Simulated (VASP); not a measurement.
**Co: electric field gradients with PBE**

Crystal: Co.

```
Co
1.0
     0.00000    2.48790    2.48790
     2.48790    0.00000    2.48790
     2.48790    2.48790    0.00000
Co
2
Cartesian
  0.0000 0.0000 0.0000
  1.2439 1.2439 1.2439
```

This isn't the form of Co at room conditions, which is hcp.

```json
{"Program": "VASP 6.6.1", "Task": "electric field gradients", "Functional": "PBE", "Potentials or basis": "VASP PAW PBE potentials, release 64 (Co)", "Cutoff": "520 eV", "k mesh": "12 × 12 × 12", "Occupations": "fermi-dirac, width 0.05 eV", "Spin": "collinear spin, ferromagnetic start", "Starting moments": "[2.0, 2.0] μB", "Dipole correction": "no", "Further INCAR settings": "ALGO = Normal; EDIFF = 1e-08; NBANDS = 20"}
```

```json
{
  "Pressure": "6.3 GPa",
  "Net moment": "3.38 μB per cell",
  "Site moments": "Co +1.68 μB",
  "Largest electric field gradient by atom": "under 0.05 V/Å² on every atom",
  "Valence electrons inside the program's atomic spheres": "Co 8.28"
}
```

Levels at points of the mesh, in eV from the Fermi level:
Spin up:
| k point | band 8 | band 9 | band 10 | band 11 | band 12 | band 13 | band 14 | band 15 |
| --- | --- | --- | --- | --- | --- | --- | --- | --- |
| (0.00, 0.00, 0.00) | -1.57 | -1.57 | -0.52 | -0.52 | 12.83 | 12.83 | 12.83 | 13.14 |
| (0.50, 0.00, 0.00) | -1.27 | -1.27 | -0.59 | -0.59 | 0.91 | 9.37 | 9.37 | 12.47 |
| (0.50, 0.50, 0.00) | -1.96 | -0.41 | -0.41 | 1.40 | 1.40 | 4.82 | 4.82 | 10.08 |
Spin down:
```tsv
k point	band 5	band 6	band 7	band 8	band 9	band 10
(0.00, 0.00, 0.00)	-1.83	-1.83	0.01	0.01	0.01	1.54
(0.50, 0.00, 0.00)	-1.77	-1.77	-1.13	0.60	0.60	1.23
(0.50, 0.50, 0.00)	-1.37	-1.37	-0.11	-0.11	1.38	1.38
```

It took 53 s on 1 thread of Intel(R) Xeon(R) 6975P-C (Granite Rapids), on a shared host, peak memory 0.21 GiB.

Caveat: the cell stands under pressure.
